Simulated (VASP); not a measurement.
BAs5:

```
B As
1.0
     5.96740    0.00000    0.00000
    -2.98370    5.16792    0.00000
     0.00000    0.00000    5.46824
B As
1 5
Direct
  0.00000 0.00000 0.50000
  0.00000 0.65754 0.00000
  0.33333 0.66667 0.50000
  0.65754 0.00000 0.00000
  0.66667 0.33333 0.50000
  0.34246 0.34246 0.00000
```

The cell was generated, and may not be a known phase.

- Program: VASP 6.6.1
- Task: relaxation of cell and atoms
- Functional: PBE
- Potentials or basis: VASP PAW PBE potentials, release 64 (B, As)
- Cutoff: 500 eV
- k mesh: 3 × 3 × 4
- Occupations: gaussian, width 0.1 eV
- Spin: no spin polarisation

At the start: pressure -13.3 GPa; volume 28.11 Å³/atom.

Question: Where does the relaxation end?

Answer: Over 19 steps the energy falls by 746.0 meV/atom and the volume is 18.43 Å³/atom (-34.4 %); space group P-62m (No. 189, to 0.1 Å) before and after.

The path:
| step | energy change (eV) | largest force (eV/Å) | pressure (GPa) | volume (Å³) |
| --- | --- | --- | --- | --- |
| 1 | 0.0000 | 0.2959 | -13.31 | 168.64 |
| 2 | -3.6925 | 0.2655 | -7.15 | 117.83 |
| 3 | -4.0295 | 0.6019 | 0.01 | 105.00 |
| 4 | -4.1121 | 0.5265 | 0.26 | 104.31 |
| 5 | -4.2499 | 0.2970 | 2.80 | 102.62 |
| 6 | -3.5386 | 0.9269 | 15.21 | 98.71 |
| 7 | -4.2482 | 0.2784 | 3.20 | 102.42 |
| 8 | -4.3113 | 0.3135 | 1.05 | 105.63 |
| 9 | -4.3347 | 0.4608 | -0.53 | 108.77 |
| 10 | -4.3379 | 0.5301 | -1.05 | 110.02 |
| 11 | -4.4114 | 0.4946 | -1.28 | 111.73 |
| 12 | -4.1816 | 2.0023 | 1.25 | 116.98 |
| 13 | -4.4367 | 0.2666 | -1.21 | 112.62 |
| 14 | -4.4411 | 0.0697 | -1.10 | 113.24 |
| 15 | -4.4729 | 0.0508 | -0.09 | 111.05 |
| 16 | -4.4749 | 0.0856 | 0.22 | 110.42 |
| 17 | -4.4750 | 0.0906 | 0.27 | 110.34 |
| 18 | -4.4755 | 0.0233 | -0.30 | 110.78 |
| 19 | -4.4759 | 0.0216 | -0.07 | 110.60 |

Final structure:
```
CELL_PARAMETERS angstrom
4.98326 0.00000 0.00000
-2.49163 4.31563 0.00000
0.00000 0.00000 5.14264
ATOMIC_POSITIONS crystal
B 0.00000 0.00000 0.50000
As 0.00000 0.70869 0.00000
As 0.33333 0.66667 0.50000
As 0.70869 0.00000 0.00000
As 0.66667 0.33333 0.50000
As 0.29131 0.29131 0.00000
```

Caveat: the k points lie up to 0.49 Å⁻¹ apart in the final cell, too coarse for converged energies and pressures of a metal; the volume moved by over 15 % at a fixed basis, so the end points are rough; the highest band is partly filled, so the run has too few bands.

Timing: the PBE cell relaxation behind this (6 atoms in its input) took 11 min on one MPI rank of Intel Xeon 8481C. The command was `mpirun -np 1 vasp_std > vasp.out`. The host was shared with other jobs.
